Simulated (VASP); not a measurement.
# CsI in VASP: notebook, part 2 of 2

VASP 6.6.1. The steps go on from the part before.

## 5. Single point, LDA (z stretched by -0.5 %, x and y held)

File INCAR:

```
  ALGO = Normal
  EDIFF = 1E-6
  ENCUT = 500
  GGA = CA
  GGA_COMPAT = False
  ISIF = 2
  ISMEAR = 0
  LASPH = True
  LCHARG = False
  LREAL = False
  LWAVE = False
  NBANDS = 15
  NELM = 120
  PREC = Accurate
  SIGMA = 0.01
```

File KPOINTS:

```
k-points
0
Gamma
  6 6 6
```

File POSCAR:

```
CsI
1.0
    4.4017060310      0.0000000000      0.0000000000
    0.0000000000      4.4017060310      0.0000000000
    0.0000000000      0.0000000000      4.3796975009
Cs I
1 1
Direct
    0.0000000000      0.0000000000      0.0000000000
    0.5000000000      0.5000000000      0.5000000000
```

Potentials or basis: VASP PAW LDA potentials, release 64 (Cs_sv, I).

On the command line:

```
$ cat potpaw_LDA.64/Cs_sv/POTCAR potpaw_LDA.64/I/POTCAR > POTCAR
$ mpirun -np 1 vasp_std > vasp.out
```

OUTCAR:

```text
EDIFF = 1E-6
   ENCUT = 500
   GGA = CA
   ISIF = 2
   ISMEAR = 0
   LASPH = True
   LREAL = False
   NELM = 120
   PREC = Accurate

 ion  position               nearest neighbor table
   1  0.000  0.000  0.000-
   2  0.500  0.500  0.500-

  LATTYP: Found a simple tetragonal cell.
 ALAT       =     4.4017060310
 C/A-ratio  =     0.9950000000

  Lattice vectors:

 A1 = (   4.4017060310,   0.0000000000,   0.0000000000)
 A2 = (   0.0000000000,   4.4017060310,   0.0000000000)
 A3 = (   0.0000000000,   0.0000000000,   4.3796975009)

Analysis of symmetry for initial positions (statically):
=====================================================================
 Subroutine PRICEL returns:
 Original cell was already a primitive cell.

 Routine SETGRP: Setting up the symmetry group for a
 simple tetragonal supercell.

 Subroutine GETGRP returns: Found 16 space group operations
 (whereof 16 operations were pure point group operations)
 out of a pool of 16 trial point group operations.

The static configuration has the point symmetry D_4h.

Analysis of symmetry for dynamics (positions and initial velocities):
=====================================================================
 Subroutine PRICEL returns:
 Original cell was already a primitive cell.

 Routine SETGRP: Setting up the symmetry group for a
 simple tetragonal supercell.

 Subroutine GETGRP returns: Found 16 space group operations
 (whereof 16 operations were pure point group operations)
 out of a pool of 16 trial point group operations.

The dynamic configuration has the point symmetry D_4h.

 Subroutine INISYM returns: Found 16 space group operations
 (whereof 16 operations are pure point group operations),
 and found     1 'primitive' translations

----------------------------------------------------------------------------------------

                                     Primitive cell

  volume of cell :      84.8567

[... 117 lines left out ...]
   LEPSILON=     F    determine dielectric tensor
   LRPA    =     F    only Hartree local field effects (RPA)
 non-spin polarized calculation
 Gauss-broadening in eV      SIGMA  =   0.01
  energy-cutoff  :      500.00
  volume of cell :       84.86
 maximum number of plane-waves:      2176
   NGX = 17   NGY = 17   NGZ = 15

 number of electron      15.9999996 magnetization

 Free energy of the ion-electron system (eV)
  ---------------------------------------------------
  ext. energy  EPLUGINS =         0.00000000
  ---------------------------------------------------
  free energy    TOTEN  =        -6.18667248 eV

  energy without entropy =       -6.18667248  energy(sigma->0) =       -6.18667248

 E-fermi :   1.4982     XC(G=0):  -8.5557

 val. band max:        1.4298615668   @ k =   0.5000   0.5000   0.0000
 cond. band min:       5.1657475736   @ k =   0.0000   0.0000   0.0000
 fundamental gap:      3.7358860068
 Fermi energy:         1.4982093217

 k-point     1 :       0.0000    0.0000    0.0000
  band No.  band energies     occupation
      1     -18.8171      2.00000
      2      -9.4991      2.00000
      3      -5.5008      2.00000
      4      -5.5008      2.00000
      5      -5.4904      2.00000
      6       1.3450      2.00000
      7       1.3450      2.00000
      8       1.3701      2.00000
      9       5.1657      0.00000
     10       5.1797      0.00000
     11       5.3798      0.00000
     12       9.3026      0.00000
     13       9.3474      0.00000
     14       9.3474      0.00000
[... 401 lines left out ...]
      2      -9.3519      2.00000
      3      -5.9359      2.00000
      4      -5.9094      2.00000
      5      -5.3470      2.00000
      6       0.2240      2.00000
      7       0.5847      2.00000
      8       1.3134      2.00000
      9       5.7958      0.00000
     10       6.5087      0.00000
     11       7.7161      0.00000
     12       7.7925      0.00000
     13       9.2585      0.00000
     14      10.9046      0.00000
     15      11.1716      0.00000

 [... further k-points ...]

------------------------ aborting loop because EDIFF is reached ----------------------------------------

  FORCE on cell =-STRESS in cart. coord.  units (eV):
  Direction    XX          YY          ZZ          XY          YZ          ZX
  --------------------------------------------------------------------------------------
  -------------------------------------------------------------------------------------
  Total        0.0687097      0.0687097      0.1196743      0.0000000     -0.0000000      0.0000000
  in kB        1.2973053      1.2973053      2.2595672      0.0000000     -0.0000000      0.0000000
  external PRESSURE =       1.6180593 kB  Pullay stress =       0.0000000 kB

 VOLUME and BASIS-vectors are now :
 -----------------------------------------------------------------------------
  energy-cutoff  :      500.00
  volume of cell :       84.86
      direct lattice vectors                 reciprocal lattice vectors
     4.401706031  0.000000000  0.000000000     0.227184640  0.000000000  0.000000000
     0.000000000  4.401706031  0.000000000     0.000000000  0.227184640  0.000000000
     0.000000000  0.000000000  4.379697501     0.000000000  0.000000000  0.228326271

 POSITION                                       TOTAL-FORCE (eV/Angst)
 -----------------------------------------------------------------------------------
      0.00000      0.00000      0.00000         0.000000      0.000000      0.000000
      2.20085      2.20085      2.18985         0.000000      0.000000      0.000000
 -----------------------------------------------------------------------------------
    total drift:                                0.000000      0.000000     -0.000000

  FREE ENERGIE OF THE ION-ELECTRON SYSTEM (eV)
  ---------------------------------------------------
  free  energy   TOTEN  =        -6.1866724820 eV

  energy  without entropy=       -6.1866724820  energy(sigma->0) =       -6.18667248
```

OSZICAR:

```text
N       E                     dE             d eps       ncg     rms          rms(c)
DAV:   1     0.803278859465E+02    0.80328E+02   -0.62356E+03  1200   0.875E+02
DAV:   2     0.705788602004E-01   -0.80257E+02   -0.72907E+02  1695   0.141E+02
DAV:   3    -0.623728523088E+01   -0.63079E+01   -0.62826E+01  1543   0.431E+01
DAV:   4    -0.631630806643E+01   -0.79023E-01   -0.79015E-01  1595   0.591E+00
DAV:   5    -0.631708225277E+01   -0.77419E-03   -0.77418E-03  1593   0.544E-01    0.172E+00
DAV:   6    -0.621279291989E+01    0.10429E+00   -0.74572E-02  1459   0.149E+00    0.118E+00
DAV:   7    -0.618723052100E+01    0.25562E-01   -0.65178E-02  1480   0.132E+00    0.476E-01
DAV:   8    -0.618679805969E+01    0.43246E-03   -0.79492E-03  1403   0.454E-01    0.968E-02
DAV:   9    -0.618666470261E+01    0.13336E-03   -0.24412E-04  1648   0.114E-01    0.497E-02
DAV:  10    -0.618668148192E+01   -0.16779E-04   -0.12967E-04  1431   0.487E-02    0.225E-02
DAV:  11    -0.618667395602E+01    0.75259E-05   -0.49391E-05  1487   0.365E-02    0.505E-03
DAV:  12    -0.618667247928E+01    0.14767E-05   -0.37161E-06  1466   0.120E-02    0.130E-03
DAV:  13    -0.618667248202E+01   -0.27420E-08   -0.41938E-07   943   0.325E-03
   1 F= -.61866725E+01 E0= -.61866725E+01  d E =-.134670E-24
```

It took 33 s on 1 thread of Intel Xeon 8259CL, shared host; peak memory 0.18 GiB.

What came out:

```
Free energy            : -6.1867 eV
Pressure               : 0.2 GPa
Band gap on the k mesh : 3.74 eV (least direct gap 3.80 eV)
```

Levels at points of the mesh, in eV from the valence-band top:
```csv
k point,band 4,band 5,band 6,band 7,band 8,band 9,band 10,band 11,band 12,band 13
"(0.00, 0.00, 0.00)",-6.93,-6.92,-0.08,-0.08,-0.06,3.74,3.75,3.95,7.87,7.92
"(0.50, 0.00, 0.00)",-6.82,-6.82,-1.94,-0.36,-0.32,4.88,6.56,6.76,7.02,8.16
"(0.50, 0.50, 0.00)",-7.48,-6.76,-0.96,-0.96,0.00,3.94,4.78,5.99,5.99,9.98
"(0.00, 0.00, 0.50)",-6.82,-6.82,-1.95,-0.35,-0.35,4.89,6.56,6.77,7.05,8.12
"(0.50, 0.00, 0.50)",-7.48,-6.76,-0.97,-0.95,-0.02,3.95,4.74,5.94,5.95,10.04
"(0.50, 0.50, 0.50)",-7.28,-7.28,-1.69,-1.68,-1.68,7.35,7.35,7.38,8.27,8.27
```

Caveat: the cell differs from its parent crystal (z stretched by -0.5 %, x and y held); spin-orbit coupling is left out, which moves the levels of the heavy elements.

## 6. Single point, LDA (z stretched by +0.5 %, x and y held)

File INCAR:

```
PREC = Accurate
ENCUT = 500
EDIFF = 1E-6
ISMEAR = 0
SIGMA = 0.01
LREAL = False
LASPH = True
NELM = 120
ALGO = Normal
ISIF = 2
LWAVE = False
LCHARG = True
GGA = CA
LELF = True
LVHAR = True
NBANDS = 15
GGA_COMPAT = False
```

File KPOINTS:

```
regular mesh
0
Gamma
  6 6 6
```

POSCAR, as its differences from that of step 5:

```diff
@@ -4,3 +4,3 @@
     0.0000000000      4.4017060310      0.0000000000
-    0.0000000000      0.0000000000      4.3796975009
+    0.0000000000      0.0000000000      4.4237145612
 Cs I
```

Potentials or basis: VASP PAW LDA potentials, release 64 (Cs_sv, I).

On the command line:

```
$ cat potpaw_LDA.64/Cs_sv/POTCAR potpaw_LDA.64/I/POTCAR > POTCAR
$ mpirun -np 1 vasp_std > vasp.out
```

Run time: 36 s. Hardware: 1 thread of Intel Xeon 8259CL, shared host; peak memory 0.18 GiB.

Results (log left out):

```
Free energy            : -6.1871 eV
Pressure               : 0.0 GPa
Band gap on the k mesh : 3.76 eV (least direct gap 3.83 eV)
```

Stress tensor (GPa, compression positive):
```
 0.02  0.00  0.00
 0.00  0.02  0.00
 0.00  0.00 -0.08
```

Levels at points of the mesh, in eV from the valence-band top:
```csv
k point,band 5,band 6,band 7,band 8,band 9,band 10,band 11,band 12
"(0.00, 0.00, 0.00)",-6.92,-0.09,-0.06,-0.06,3.76,3.78,3.92,7.88
"(0.50, 0.00, 0.00)",-6.82,-1.91,-0.35,-0.32,4.90,6.57,6.73,7.00
"(0.50, 0.50, 0.00)",-6.77,-0.95,-0.95,-0.02,3.96,4.73,5.94,5.94
"(0.00, 0.00, 0.50)",-6.82,-1.90,-0.32,-0.32,4.89,6.58,6.71,6.97
"(0.50, 0.00, 0.50)",-6.76,-0.95,-0.94,0.00,3.96,4.77,5.98,5.99
"(0.50, 0.50, 0.50)",-7.27,-1.65,-1.65,-1.64,7.31,7.34,7.34,8.21
```

Caveat: the cell differs from its parent crystal (z stretched by +0.5 %, x and y held); spin-orbit coupling is left out, which moves the levels of the heavy elements.

## 7. Summary

| cell | gap on the mesh (eV) | pressure (GPa) | largest force (eV/Å) |
| --- | --- | --- | --- |
| a = 4.402 Å, angles 89.7°, 2 atoms, atomic positions A | 3.77 | 0.1 | - |
| a = 4.402 Å, 2 atoms, atomic positions B | 3.77 | 0.1 | 0.02 |
| a = 4.402 Å, 2 atoms, atomic positions A | 3.77 | 0.1 | 0.02 |
| a = 4.402, b = 4.402, c = 4.380 Å, 2 atoms, atomic positions A | 3.74 | 0.2 | - |
| a = 4.402, b = 4.402, c = 4.424 Å, 2 atoms, atomic positions A | 3.76 | 0.0 | - |

Alike in all rows: task single point; level LDA; potentials or basis VASP PAW LDA potentials, release 64 (Cs_sv, I); no spin polarisation; k mesh 6 × 6 × 6; cutoff (eV) 500; smearing gaussian 0.01 eV.

Caveats: spin-orbit coupling is left out, which moves the levels of the heavy elements.

Total energies depend on the potentials used, so only differences within one code and one set of settings carry meaning.
